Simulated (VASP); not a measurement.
# ScGa3N2: single point with PBE

The system is ScGa3N2.

```
Sc Ga N
1.0
     4.94493    0.00000    0.00000
    -2.47247    4.28244    0.00000
     0.00000    0.00000    7.47331
Sc Ga N
1 3 2
Direct
  0.00000 0.00000 0.00000
  0.33333 0.66667 0.50000
  0.66667 0.33333 0.50000
  0.00000 0.00000 0.50000
  0.00000 0.00000 0.74227
  0.00000 0.00000 0.25773
```

The cell was generated, and may not be a known phase.

```
Program             : VASP 6.6.1
Task                : single point
Functional          : PBE
Potentials or basis : VASP PAW PBE potentials, release 64 (Sc_sv, Ga_d, N)
Cutoff              : 600 eV
k mesh              : 3 × 3 × 2
Occupations         : gaussian, width 0.15 eV
Spin                : no spin polarisation
```

```yaml
Pressure: 0.3 GPa
Largest_force: 0.183 eV/Å
Band_gap_on_the_k_mesh: zero (bands 30 and 31 overlap by 0.23 eV)
```

Forces in eV/Å, atoms in the order of the input:
```
Sc   0.000  0.000  0.000
Ga   0.000  0.000  0.000
Ga   0.000  0.000  0.000
Ga   0.000  0.000  0.000
N    0.000  0.000 -0.183
N    0.000  0.000  0.183
```

Stress tensor (GPa, compression positive):
```
0.10 0.00 0.00
0.00 0.10 0.00
0.00 0.00 0.57
```

Levels at points of the mesh, in eV from the Fermi level:
```csv
k point,band 28,band 29,band 30,band 31,band 32,band 33
"(0.00, 0.00, 0.00)",-2.04,-1.53,-0.75,-0.13,-0.13,-0.05
"(0.00, 0.00, 0.50)",-1.32,-1.30,-1.30,-0.10,-0.10,0.94
```

Wall time 110 s on 1 thread of Intel(R) Xeon(R) Processor (Emerald Rapids), on a shared host, peak memory 0.31 GiB.

Caveat: the k points lie up to 0.49 Å⁻¹ apart.
